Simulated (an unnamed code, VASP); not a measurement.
# GaSb in VASP and in the unnamed code

File INCAR:

```
PREC = Accurate ; ENCUT = 520
EDIFF = 1E-6 ; ISMEAR = 0
SIGMA = 0.15 ; LREAL = F
LASPH = T ; NELM = 100
ALGO = Normal ; ISIF = 2
LWAVE = F ; LCHARG = F
GGA = CA ; NBANDS = 16
```

The input KPOINTS:

```
Automatic mesh
0
Gamma
  16 16 16
```

File POSCAR:

```
GaSb
1.0
   -1.6389533483      2.4053193276      2.8041297762
    1.6389533483     -2.4053193276      2.8041297762
    1.6389533483      2.4053193276     -2.8041297762
Ga Sb
1 1
Direct
    0.0000000000      0.0000000000      0.0000000000
    0.5000000000      0.5000000000      0.0000000000
```

Input for the unnamed code:

```yaml
crystal:
  lattice:
    - [-1.6389533483, 2.4053193276, 2.8041297762]
    - [1.6389533483, -2.4053193276, 2.8041297762]
    - [1.6389533483, 2.4053193276, -2.8041297762]
  atoms:
    - { symbol: Ga, position: [0.0, 0.0, 0.0] }
    - { symbol: Sb, position: [0.5, 0.5, 0.0] }
basis:
  ecutwfc: 420
kpoints:
  mp_grid: { grid: [16, 16, 16] }
hamiltonian:
  xc: lda
  pseudopotentials: { kind: paw, paw: { folder: soft_1 } }
scf:
  occupations: { method: gaussian, width: 0.15 }
output:
  forces: true
  stress: true
  eigenvalues: true
```

Change from the starting cell: strain +e along x and -e along y +0.0400, strain +e along z and -e/2 along x and y +0.0000.

Alike in both runs: task single point; functional LDA; k mesh 16 × 16 × 16; occupations gaussian, width 0.15 eV; no spin polarisation.

```csv
,VASP,unnamed code
version,VASP 6.6.1,unnamed code
potentials or method,"VASP PAW LDA potentials, release 64 (Ga_d, Sb)","scalar-relativistic, plane waves, PAW"
plane-wave cutoff (eV),520,420
valence electrons in the cell,18,28
```

```csv
,VASP,unnamed code,unnamed code less VASP
gap on the k mesh at the Fermi level (eV),none,none,-
pressure (GPa),0.4,0.3,-0.13
"traceless stress, the component that is largest in VASP (GPa)",0.87,0.86,-0.011
```

The unnamed code warns that its potentials were made for another functional, while VASP's fit it. LDA's correlation is that of Perdew and Zunger in VASP and of Perdew and Wang (1992) in the unnamed code. A gap of «none» marks a metal or a gap that the smearing closes. VASP's potentials hold 18 valence electrons a cell and the unnamed code's 28, so a difference there can come from the potentials and not from the codes.

Neither program's run includes spin-orbit coupling.

Run times:

- unnamed code: 30 s of wall time on 2 threads of an Arm Neoverse N1, started by `dft run input.yaml --threads 2 --pin off --max-ram 4096MiB --backend cpu --events-out ev --progress --plain --runs-dir out`.

Each time is that of a single run on a host shared with other jobs, which can slow it. A time includes anything else that the run computed. The unnamed code was a development build. These times show the scale of the cost.
